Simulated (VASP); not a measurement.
## FeO (rock salt type): single point with r2SCAN

FeO (rock salt type):

```
Fe O
1.0
     0.00000    2.07317    2.07317
     2.07317    0.00000    2.07317
     2.07317    2.07317    0.00000
Fe O
1 1
Direct
  0.00000 0.00000 0.00000
  0.50000 0.50000 0.50000
```

```json
{
 "Program": "VASP 6.6.1",
 "Task": "single point",
 "Functional": "r2SCAN",
 "Potentials or basis": "VASP PAW PBE potentials, release 64 (Fe, O)",
 "Cutoff": "520 eV",
 "k mesh": "14 × 14 × 14",
 "Occupations": "fermi-dirac, width 0.1 eV",
 "Spin": "no spin polarisation"
}
```

| Item | Value |
| --- | --- |
| Pressure | -9.5 GPa |
| Band gap on the k mesh | 0.12 eV (least direct gap 0.62 eV) |

Levels at points of the mesh, in eV from the valence-band top:
| k point | band 4 | band 5 | band 6 | band 7 | band 8 | band 9 | band 10 | band 11 |
| --- | --- | --- | --- | --- | --- | --- | --- | --- |
| (0.00, 0.00, 0.00) | -3.85 | -1.54 | -1.54 | -1.54 | 0.12 | 0.12 | 2.57 | 17.92 |
| (0.50, 0.00, 0.00) | -6.06 | -0.33 | -0.33 | -0.01 | 3.13 | 3.13 | 6.27 | 11.71 |
| (0.50, 0.50, 0.00) | -5.08 | -2.88 | -0.01 | -0.01 | 0.73 | 1.37 | 8.53 | 11.43 |

It took 38 s on 1 thread of Intel(R) Xeon(R) 6975P-C (Granite Rapids), with other jobs on the host, peak memory 0.16 GiB.

Caveat: the cell stands under tension; the smearing spreads over this small gap; the PAW data sets were made with another functional, which shifts forces and pressure a little; the run has no spin polarisation. Spin polarisation is off, so any magnetic state and its effect on volume and gap are missing.
